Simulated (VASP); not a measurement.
Set up this calculation in VASP 6.6.1, as the native input.

```
Task                   : single point
Functional             : PBE
Potentials or basis    : VASP PAW PBE potentials, release 64 (Cs_sv, I)
Cutoff                 : 520 eV
k mesh                 : 6 × 6 × 4
Occupations            : fermi-dirac, width 0.02 eV
Spin                   : no spin polarisation
Dipole correction      : no
Further INCAR settings : ALGO = Normal; EDIFF = 1e-07; NBANDS = 24
```

The structure of CsI lies in POSCAR:

```
CsI
1.0
    6.2782774637      0.0000000000      0.0000000000
   -3.1391387318      5.7462986425      0.0000000000
    0.0000000000      0.0000000000      7.7314368001
Cs I
2 2
Direct
    0.3380963782      0.6761927563      0.2500000000
    0.6619036218      0.3238072437      0.7500000000
    0.6628084283      0.3256168566      0.2500000000
    0.3371915717      0.6743831434      0.7500000000
```

This cell differs from its parent crystal: uniaxial x strain -5.4%.

The input as run:

INCAR

```
PREC = Accurate ; ENCUT = 520
EDIFF = 1E-7 ; ISMEAR = -1
SIGMA = 0.02 ; LREAL = False
LASPH = True ; NELM = 100
ALGO = Normal ; ISIF = 2
LWAVE = False ; LCHARG = False
GGA = PE ; NBANDS = 24
```

KPOINTS

```
Automatic mesh
0
Gamma
  6 6 4
```

Potentials or basis: VASP PAW PBE potentials, release 64 (Cs_sv, I).

Command:

```console
$ cat potpaw_PBE.64/Cs_sv/POTCAR potpaw_PBE.64/I/POTCAR > POTCAR
$ mpirun -np 1 vasp_std > vasp.out
```

It gave:

The pressure is 0.5 GPa, the largest force is 0.004 eV/Å and the band gap on the k mesh is 3.81 eV, direct.

Caveat: the cell differs from its parent crystal (uniaxial x strain -5.4%); spin-orbit coupling is left out, which moves the levels of the heavy elements.

Run time: 3.5 min on 1 thread of Intel(R) Xeon(R) Platinum 8259CL CPU @ 2.50GHz (Skylake/Cascade Lake) (shared host), peak memory 0.52 GiB.
